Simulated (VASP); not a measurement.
A run of VASP 6.6.1 is set up as follows.

Contents of INCAR:

```
  PREC = Accurate
  ENCUT = 400
  EDIFF = 1E-6
  ISMEAR = 0
  SIGMA = 0.04
  LREAL = F
  LASPH = T
  NELM = 120
  ALGO = Normal
  ISIF = 2
  LWAVE = F
  LCHARG = F
  LDIPOL = T
  IDIPOL = 3
  DIPOL = 0.5 0.5 0.617
  GGA = PS
  IVDW = 13
  NBANDS = 18
  GGA_COMPAT = F
  NELMDL = -8
```

KPOINTS

```
regular mesh
0
Gamma
  12 9 1
```

File POSCAR:

```
P
1.0
    3.1924730731      0.0000000000      0.0000000000
    0.0000000000      4.4501139807      0.0000000000
    0.0000000000      0.0000000000     23.6269943258
P
4
Direct
    0.0000000000      0.5028195093      0.5710692833
    0.5000000000      0.9971804907      0.5710692833
    0.5000000000      0.0696404875      0.6629040331
    0.0000000000      0.4303595125      0.6629040331
```

Potentials or basis: VASP PAW PBE potentials, release 64 (P).

Command:

```sh
$ cat potpaw_PBE.64/P/POTCAR > POTCAR
$ mpirun -np 1 vasp_std > vasp.out
```

(1) Estimate the largest force.

(2) Estimate the dispersion energy per atom.

Results:

(1) 0.560 eV/Å.

(2) -0.138 eV.

Caveat: the PAW data sets were made with another functional, which shifts forces and pressure a little.

Timing: the PBEsol+D4 single point behind this (4 atoms in its input) needed 2.7 min (wall time) on one MPI rank of Intel Xeon Platinum 8375C (Ice Lake). The host was shared, so the time is rough.
